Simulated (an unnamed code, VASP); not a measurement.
One calculation of Au, two programs

File INCAR:

```
  PREC = Accurate
  ENCUT = 500
  EDIFF = 1E-6
  ISMEAR = -1
  SIGMA = 0.03
  LREAL = False
  LASPH = True
  NELM = 120
  ALGO = Normal
  ISIF = 2
  LWAVE = False
  LCHARG = False
  GGA = PE
  NBANDS = 18
  GGA_COMPAT = False
```

Contents of KPOINTS:

```
Automatic mesh
0
Gamma
  14 14 8
```

Contents of POSCAR:

```
Au
1.0
    2.8999984104      0.0000000000      0.0000000000
   -1.4499992052      2.5114722944      0.0000000000
    0.0000000000      0.0000000000      4.8312000000
Au
2
Direct
    0.3333333333      0.6666666667      0.7500000000
    0.6666666667      0.3333333333      0.2500000000
```

Input for the unnamed code:

```yaml
crystal:
  lattice:
    - [2.8999984104, 0.0, 0.0]
    - [-1.4499992052, 2.5114722944, 0.0]
    - [0.0, 0.0, 4.8312]
  atoms:
    - { symbol: Au, position: [0.3333333333, 0.6666666667, 0.75] }
    - { symbol: Au, position: [0.6666666667, 0.3333333333, 0.25] }
kpoints:
  mp_grid: { grid: [14, 14, 8] }
  band_path:
    path:
      - [0.0, 0.0, 0.0]
      - [0.5, 0.0, 0.0]
      - [0.3333333333, 0.3333333333, 0.0]
      - [0.0, 0.0, 0.0]
      - [0.0, 0.0, 0.5]
      - [0.5, 0.0, 0.5]
      - [0.3333333333, 0.3333333333, 0.5]
      - [0.0, 0.0, 0.5]
      - [0.5, 0.0, 0.5]
    npoints: 5
scf:
  occupations: { method: fermi_dirac, width: 0.03 }
hamiltonian:
  xc: pbe
  pseudopotentials: { kind: all_electron, lapw: { basis_error: 0.0005 } }
output:
  forces: true
  stress: true
  eigenvalues: true
```

Change from the starting cell: zz strain of -1 %.

Alike in both runs: task single point; functional PBE; k mesh 14 × 14 × 8; occupations fermi-dirac, width 0.03 eV; no spin polarisation.

```csv
,VASP,unnamed code
version,VASP 6.6.1,unnamed code
potentials or method,"VASP PAW PBE potentials, release 64 (Au), cutoff 500 eV","all-electron LAPW, scalar-relativistic"
```

VASP gave:

| Quantity | Value |
| --- | --- |
| pressure (GPa) | 3.2 |
| traceless stress, the component that is largest in VASP (GPa) | -0.19 |

Question: Estimate the unnamed code's values.

Answer: Pressure (GPa): 3.4; traceless stress, the component that is largest in VASP (GPa): -0.17.

The unnamed code ran all-electron here, and VASP with PAW potentials.

Spin-orbit coupling is off throughout.

How long it took:

|  | unnamed code | VASP |
| --- | --- | --- |
| wall time | 98 s | not given |
| run on | 1 thread | 1 core |
| processor | Intel Xeon Platinum 8175M (Skylake/Cascade Lake) | Intel Xeon 8259CL |
| launch command | `dft run input.yaml --threads 1 --pin off --max-ram 3072MiB --backend cpu --events-out ev --progress --plain --runs-dir out` | `mpirun -np 1 vasp_std > vasp.out` |

Each time is that of a single run on a shared host, so it is rough. A run may also have computed things that aren't shown. The unnamed code was a development build. These times show the scale of the cost.
